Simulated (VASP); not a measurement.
**Ta3Sb: relaxation of cell and atoms with LDA**

Crystal: Ta3Sb.

```
CELL_PARAMETERS angstrom
5.26500 0.00000 0.00000
0.00000 5.26500 0.00000
0.00000 0.00000 5.26500
ATOMIC_POSITIONS crystal
Ta 0.25000 0.00000 0.50000
Ta 0.50000 0.75000 0.00000
Ta 0.75000 0.00000 0.50000
Ta 0.50000 0.25000 0.00000
Ta 0.00000 0.50000 0.75000
Ta 0.00000 0.50000 0.25000
Sb 0.00000 0.00000 0.00000
Sb 0.50000 0.50000 0.50000
```

| Item | Value |
| --- | --- |
| Program | VASP 6.6.1 |
| Task | relaxation of cell and atoms |
| Functional | LDA |
| Potentials or basis | VASP PAW LDA potentials, release 64 (Ta_pv, Sb) |
| Cutoff | 600 eV |
| k mesh | 8 × 8 × 8 |
| Occupations | gaussian, width 0.1 eV |
| Spin | no spin polarisation |
| Dipole correction | no |
| Further INCAR settings | ALGO = Normal; EDIFF = 1e-06; IBRION = 2; EDIFFG = -0.002; NSW = 100; ISIF = 3 |

- Relaxed volume: 17.67 Å³/atom
- Relaxed cell: a = 5.209 Å, b = 5.209 Å, c = 5.209 Å, α = 90.00°, β = 90.00°, γ = 90.00°
- Space group after relaxing (to 0.1 Å): Pm-3n (No. 223)
- Energy gained by relaxing: 11.8 meV/atom
- Ionic steps: 4
- Pressure after relaxing: 0.0 GPa
- Band gap on the k mesh: zero (bands 38 and 39 overlap by 0.51 eV)

The path:
```csv
step,energy change (eV),largest force (eV/Å),pressure (GPa),volume (Å³)
1,0.0000,0.0000,-6.37,145.95
2,0.4591,0.0000,18.63,131.16
3,-0.0942,0.0000,-0.19,141.46
4,-0.0943,0.0000,-0.01,141.34
```

Final structure:
```
Ta Sb
1.0
     5.20902    0.00000    0.00000
     0.00000    5.20902    0.00000
     0.00000    0.00000    5.20902
Ta Sb
6 2
Direct
  0.25000 0.00000 0.50000
  0.50000 0.75000 0.00000
  0.75000 0.00000 0.50000
  0.50000 0.25000 0.00000
  0.00000 0.50000 0.75000
  0.00000 0.50000 0.25000
  0.00000 0.00000 0.00000
  0.50000 0.50000 0.50000
```

Levels at points of the mesh, in eV from the Fermi level:
| k point | band 34 | band 35 | band 36 | band 37 | band 38 | band 39 | band 40 | band 41 | band 42 | band 43 |
| --- | --- | --- | --- | --- | --- | --- | --- | --- | --- | --- |
| (0.00, 0.00, 0.00) | -1.03 | -1.03 | -1.03 | -0.27 | -0.27 | 0.29 | 2.76 | 2.76 | 2.76 | 2.92 |
| (0.50, 0.00, 0.00) | -1.62 | -1.29 | -1.29 | -0.99 | -0.99 | 1.53 | 1.53 | 2.38 | 2.38 | 2.69 |
| (0.50, 0.50, 0.00) | -0.30 | -0.30 | 0.03 | 0.03 | 0.35 | 0.48 | 0.48 | 0.56 | 0.61 | 1.37 |
| (0.50, 0.50, 0.50) | -0.27 | -0.27 | -0.27 | -0.16 | -0.16 | -0.16 | -0.16 | -0.16 | -0.16 | 2.89 |

Wall time 15 min on 1 thread of Intel(R) Xeon(R) 6975P-C (Granite Rapids) (shared host), peak memory 0.36 GiB.

Caveat: spin-orbit coupling is left out, which moves the levels of the heavy elements. LDA usually gives volumes a few per cent too small.
